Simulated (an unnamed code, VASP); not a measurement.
# One calculation of FePt, two programs

The input INCAR:

```
ALGO = Normal ; EDIFF = 1E-6
ENCUT = 600 ; GGA = PE
GGA_COMPAT = False ; ISIF = 2
ISMEAR = 0 ; ISPIN = 2
LASPH = True ; LCHARG = False
LMAXMIX = 4 ; LORBIT = 11
LREAL = False ; LWAVE = False
MAGMOM = 4 1 ; NBANDS = 20
NELM = 200 ; PREC = Accurate
SIGMA = 0.1
```

KPOINTS

```
k-points
0
Gamma
  6 6 6
```

The input POSCAR:

```
FePt
1.0
    2.7280039800      0.0000000000      0.0000000000
    0.0000000000      2.7280039800      0.0000000000
    0.0000000000      0.0000000000      3.7373561900
Fe Pt
1 1
Direct
    0.0000000000      0.0000000000      0.0000000000
    0.5000000000      0.5000000000      0.5000000000
```

Input for the unnamed code:

```yaml
crystal:
  lattice:
    - [2.728004, 0.0, 0.0]
    - [0.0, 2.728004, 0.0]
    - [0.0, 0.0, 3.737356]
  atoms:
    - { symbol: Fe, position: [0.0, 0.0, 0.0], spin: 4.0 }
    - { symbol: Pt, position: [0.5, 0.5, 0.5], spin: 1.0 }
basis:
  ecutwfc: 420
kpoints:
  mp_grid: { grid: [6, 6, 6] }
hamiltonian:
  xc: pbe
scf:
  occupations: { method: gaussian, width: 0.1 }
output:
  forces: true
  stress: true
  eigenvalues: true
  populations: true
magnetization:
  spin_polarized: true
```

Alike in both runs: task single point; functional PBE; k mesh 6 × 6 × 6; occupations gaussian, width 0.1 eV; collinear spin.

|  | VASP | unnamed code |
| --- | --- | --- |
| version | VASP 6.6.1 | unnamed code |
| potentials or method | VASP PAW PBE potentials, release 64 (Fe, Pt) | scalar-relativistic, plane waves, PAW |
| plane-wave cutoff (eV) | 600 | 420 |
| valence electrons in the cell | 18 | 34 |

```tsv
	VASP	unnamed code	unnamed code less VASP
gap on the k mesh at the Fermi level (eV)	none	none	-
pressure (GPa)	1.3	1.7	+0.41
traceless stress, the component that is largest in VASP (GPa)	1.82	1.78	-0.042
net moment per atom (μB)	1.66	1.66	+0.002
size of the moment on the site where the two differ most (μB)	0.35	0.40	+0.052
```

Site moments also hang on the region over which each program counts them. A gap of «none» marks a metal or a gap that the smearing closes. VASP's potentials hold 18 valence electrons a cell and the unnamed code's 34, so a difference there can come from the potentials and not from the codes.

The k mesh is coarse, so the values compare programs but aren't converged. Neither program's run includes spin-orbit coupling.

Run times:

|  | unnamed code | VASP |
| --- | --- | --- |
| wall time | 4.4 s | not given |
| run on | 1 thread | 1 core |
| processor | Arm Neoverse V2 | Intel Xeon (Emerald Rapids) |
| launch command | `dft run input.yaml --threads 1 --pin off --max-ram 2560MiB --backend cpu --events-out ev --progress --plain --runs-dir out` | `mpirun -np 1 vasp_std > vasp.out` |

Each time is that of a single run on a shared host, so it is rough. A run may also have computed things that aren't shown. The unnamed code was a development build.
